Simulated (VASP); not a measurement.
Here is a VASP 6.6.1 calculation.

File INCAR:

```
SYSTEM = Cr
PREC     = Accurate       ! precision mode
ENCUT    = 520            ! plane-wave cutoff, eV
EDIFF    = 1E-6           ! SCF threshold, eV
ISMEAR   = 0              ! smearing method
SIGMA    = 0.15           ! smearing width, eV
LREAL    = .FALSE.        ! projectors in reciprocal space
LASPH    = .TRUE.         ! aspherical terms in the spheres
NELM     = 100            ! most SCF steps
ALGO     = Fast           ! electronic algorithm
ISIF     = 2              ! what is computed and relaxed
LWAVE    = .FALSE.        ! write WAVECAR
LCHARG   = .FALSE.        ! write CHGCAR
GGA      = PE             ! functional
NBANDS   = 12             ! bands
```

The input KPOINTS:

```
regular mesh
0
G
  26 26 26
  0 0 0
```

The input POSCAR:

```
Cr
1.0
   -1.2596593511      1.2596593511      1.8894890267
    1.2596593511     -1.2596593511      1.8894890267
    1.2596593511      1.2596593511     -1.8894890267
Cr
1
Direct
    0.0000000000      0.0000000000      0.0000000000
```

Potentials or basis: VASP PAW PBE potentials, release 64 (Cr_pv).

The run is started by

```console
$ cat potpaw_PBE.64/Cr_pv/POTCAR > POTCAR
$ mpirun -np 1 vasp_std > vasp.out
```

Task: Estimate the band gap on the k mesh.

Result: Zero (band 6 reaches 12.69 eV, above the bottom of band 7 at 9.93 eV).

Task: Predict the pressure.

Result: -2.8 GPa.

Stress tensor (GPa, compression positive):
```
-7.17  0.00  0.00
 0.00 -7.17  0.00
 0.00  0.00  5.99
```

Caveat: the run has no spin polarisation. Spin polarisation is off, so any magnetic state and its effect on volume and gap are missing.

Cost: the PBE single point behind this needed 5.1 min on one MPI rank of AMD EPYC 7R43 (Zen 3). The host was shared, so the time is rough.
